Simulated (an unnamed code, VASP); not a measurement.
## TaN in VASP and in the unnamed code

INCAR

```
SYSTEM = TaN
PREC = Accurate
ENCUT = 600
EDIFF = 1E-6
ISMEAR = 0
SIGMA = 0.15
LREAL = .FALSE.
LASPH = .TRUE.
NELM = 120
ALGO = Normal
ISIF = 2
LWAVE = .FALSE.
LCHARG = .FALSE.
GGA = CA
NBANDS = 16
GGA_COMPAT = .FALSE.
```

Contents of KPOINTS:

```
regular mesh
0
G
  18 18 18
  0 0 0
```

File POSCAR:

```
TaN
1.0
    0.0000000000      2.2101387059      2.2101387059
    2.2101387059      0.0000000000      2.2101387059
    2.2101387059      2.2101387059      0.0000000000
Ta N
1 1
Direct
    0.5000000000      0.5000000000      0.5000000000
    0.0000000000      0.0000000000      0.0000000000
```

Input for the unnamed code:

```yaml
crystal:
  lattice:
    - [0.0, 2.2101387059, 2.2101387059]
    - [2.2101387059, 0.0, 2.2101387059]
    - [2.2101387059, 2.2101387059, 0.0]
  atoms:
    - { symbol: Ta, position: [0.5, 0.5, 0.5] }
    - { symbol: "N", position: [0.0, 0.0, 0.0] }
basis:
  ecutwfc: 520.0
kpoints:
  mp_grid: { grid: [18, 18, 18] }
hamiltonian:
  xc: lda
  pseudopotentials: { kind: paw, paw: { folder: soft_1 } }
scf:
  occupations: { method: gaussian, width: 0.15 }
output:
  forces: true
  stress: true
  eigenvalues: true
```

Change from the starting cell: mode 4 frozen in at +0.000 Å, equal normal strain along x, y and z +0.0167.

Alike in both runs: task single point; functional LDA; k mesh 18 × 18 × 18; occupations gaussian, width 0.15 eV; no spin polarisation.

|  | VASP | unnamed code |
| --- | --- | --- |
| version | VASP 6.6.1 | unnamed code |
| potentials or method | VASP PAW LDA potentials, release 64 (Ta_sv_GW, N), cutoff 600 eV | scalar-relativistic, plane waves, PAW |
| valence electrons in the cell | 18 | 18 |

VASP gave:

* gap on the k mesh at the Fermi level (eV): none
* pressure (GPa): -15.7

Question: Estimate the unnamed code's values.

Answer: gap on the k mesh at the Fermi level (eV): none; pressure (GPa): -16.8.

LDA's correlation is that of Perdew and Zunger in VASP and of Perdew and Wang (1992) in the unnamed code. A gap of «none» marks a metal or a gap that the smearing closes.

Neither program's run includes spin-orbit coupling.

Run times:

- unnamed code: 4.2 s of wall time on 1 thread of an AMD EPYC 7R43 (Zen 3), started by `dft run input.yaml --threads 1 --pin off --max-ram 2048MiB --backend cpu --events-out ev --progress --plain --runs-dir out`.

Each run was timed once on a host shared with other jobs, which can slow it. A run may also have computed things that aren't shown. The unnamed code was a development build.
